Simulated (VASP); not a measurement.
The system is Al3B2Sb.

```xyz
6
Lattice="4.3896 0.0000 0.0000 -2.1948 3.8015 0.0000 0.0000 0.0000 6.1379" Properties=species:S:1:pos:R:3 pbc="T T T"
Al    0.0000    0.0000    0.9899
Al    0.0000    0.0000    5.1480
Al    2.1948    1.2672    3.0690
B     0.0000    2.5343    3.0690
B     0.0000    0.0000    3.0690
Sb    2.1948    1.2672    0.0000
```

The cell was generated, and may not be a known phase.

| Item | Value |
| --- | --- |
| Program | VASP 6.6.1 |
| Task | relaxation of cell and atoms |
| Functional | PBE |
| Potentials or basis | VASP PAW PBE potentials, release 64 (Al, B, Sb) |
| Cutoff | 500 eV |
| k mesh | 4 × 4 × 3 |
| Occupations | gaussian, width 0.2 eV |
| Spin | no spin polarisation |

At the start: pressure 7.4 GPa; volume 17.07 Å³/atom.

Problem. How do energy, volume and symmetry change on relaxing?

Solution. Over 12 steps the energy falls by 531.2 meV/atom and the volume is 16.56 Å³/atom (-3.0 %); space group P-6m2 (No. 187, to 0.1 Å) before and after.

The path:
| step | energy change (eV) | largest force (eV/Å) | pressure (GPa) | volume (Å³) |
| --- | --- | --- | --- | --- |
| 1 | 0.0000 | 9.0079 | 7.44 | 102.42 |
| 2 | -1.3584 | 4.0022 | -3.01 | 113.87 |
| 3 | -1.9162 | 1.0350 | -2.63 | 108.21 |
| 4 | -2.5846 | 0.1500 | -2.37 | 104.69 |
| 5 | -2.9924 | 1.5769 | 0.56 | 99.58 |
| 6 | -2.9945 | 1.4666 | -0.15 | 100.23 |
| 7 | -2.9958 | 1.5108 | 0.12 | 99.98 |
| 8 | -3.1134 | 0.8429 | 1.22 | 98.67 |
| 9 | -3.1141 | 0.8223 | 1.33 | 98.56 |
| 10 | -3.1836 | 0.0067 | -0.88 | 100.61 |
| 11 | -3.1846 | 0.1003 | -0.69 | 100.40 |
| 12 | -3.1871 | 0.0037 | 0.17 | 99.36 |

Final structure:
```cif
data_structure
_symmetry_space_group_name_H-M 'P 1'
_symmetry_Int_Tables_number 1
_cell_length_a 3.9252
_cell_length_b 3.9252
_cell_length_c 7.4468
_cell_angle_alpha 90.000
_cell_angle_beta 90.000
_cell_angle_gamma 120.000
_cell_volume 99.36
loop_
_atom_site_label
_atom_site_type_symbol
_atom_site_fract_x
_atom_site_fract_y
_atom_site_fract_z
_atom_site_occupancy
Al1 Al 0.00000 0.00000 0.21540 1
Al2 Al 0.00000 0.00000 0.78460 1
Al3 Al 0.66667 0.33333 0.50000 1
B1 B 0.33333 0.66667 0.50000 1
B2 B 0.00000 0.00000 0.50000 1
Sb1 Sb 0.66667 0.33333 0.00000 1
```

Caveat: the k points lie up to 0.46 Å⁻¹ apart in the final cell, too coarse for converged energies and pressures of a metal; a cell axis changed by over 15 % at a fixed basis, so the end point is rough.

The PBE cell relaxation behind this (6 atoms in its input) took 3 min of wall time on one MPI rank of Intel Xeon 8481C. The command was `mpirun -np 1 vasp_std > vasp.out`. The host was shared with other jobs.
